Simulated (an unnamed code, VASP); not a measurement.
# Two plane-wave programs on CeO2

The input INCAR:

```
PREC     = Accurate       # precision mode
ENCUT    = 600            # plane-wave cutoff, eV
EDIFF    = 1E-7           # SCF threshold, eV
ISMEAR   = 0              # smearing method
SIGMA    = 0.02           # smearing width, eV
LREAL    = F              # projectors in reciprocal space
LASPH    = T              # aspherical terms in the spheres
NELM     = 200            # most SCF steps
ALGO     = Normal         # electronic algorithm
ISIF     = 3              # what is computed and relaxed
LWAVE    = F              # write WAVECAR
LCHARG   = F              # write CHGCAR
GGA      = PS             # functional
IBRION   = 2              # ionic algorithm
NSW      = 100            # ionic steps
EDIFFG   = -0.002         # ionic threshold
GGA_COMPAT= F            
NELMIN   = 4            
LMAXMIX  = 6              # l up to which the mixer works
```

Contents of KPOINTS:

```
regular mesh
0
Gamma
  8 8 8
```

Contents of POSCAR:

```
CeO2
1.0
    0.0000000000      2.7337251700      2.7337251700
    2.7337251700      0.0000000000      2.7337251700
    2.7337251700      2.7337251700      0.0000000000
Ce O
1 2
Direct
    0.0000000000      0.0000000000      0.0000000000
    0.2500000000      0.2500000000      0.2500000000
    0.7500000000      0.7500000000      0.7500000000
```

Input for the unnamed code:

```yaml
crystal:
  lattice:
    - [0.0, 2.73372517, 2.73372517]
    - [2.73372517, 0.0, 2.73372517]
    - [2.73372517, 2.73372517, 0.0]
  atoms:
    - { symbol: Ce, position: [0.0, 0.0, 0.0] }
    - { symbol: O, position: [0.25, 0.25, 0.25] }
    - { symbol: O, position: [0.75, 0.75, 0.75] }
basis:
  ecutwfc: 420
kpoints:
  mp_grid: { grid: [8, 8, 8] }
hamiltonian:
  xc: pbesol
  pseudopotentials: { kind: paw }
scf:
  occupations: { method: gaussian, width: 0.02 }
output:
  forces: true
  stress: true
  eigenvalues: true
relax:
  adjacent_minimum: "off"
  f_tol: 0.002
  max_steps: 80
  cell: { stress_tol: 0.02 }
```

Alike in both runs: task relaxation of cell and atoms; functional PBEsol; k mesh 8 × 8 × 8; occupations gaussian, width 0.02 eV; no spin polarisation.

|  | VASP | unnamed code |
| --- | --- | --- |
| version | VASP 6.6.1 | unnamed code |
| potentials or method | VASP PAW PBE potentials, release 64 (Ce, O) | scalar-relativistic, plane waves, PAW |
| plane-wave cutoff (eV) | 600 | 420 |
| valence electrons in the cell | 24 | 24 |

```csv
,VASP,unnamed code,unnamed code less VASP
"gap on the k mesh at the Fermi level, each at its own relaxed structure (eV)",1.97,1.99,+0.021
relaxed volume (Å³/atom),13.10,13.11,+0.007
relaxed length of the cell vector where the two differ most in proportion (Å),3.816,3.817,+0.0007
```

VASP's potentials were made for PBE, not for PBEsol.

Neither program's run includes spin-orbit coupling.

How long it took:

- unnamed code: 4.1 s of wall time on 4 threads of an Intel Xeon at 2.7 GHz, started by `dft run input.yaml --threads 4 --pin off --max-ram 6144MiB --backend cpu --events-out ev --progress --plain --runs-dir out`.

Each run was timed once on a host shared with other jobs, which can slow it. The unnamed code's time covers its whole relaxation, of 7 steps. The unnamed code was a development build.
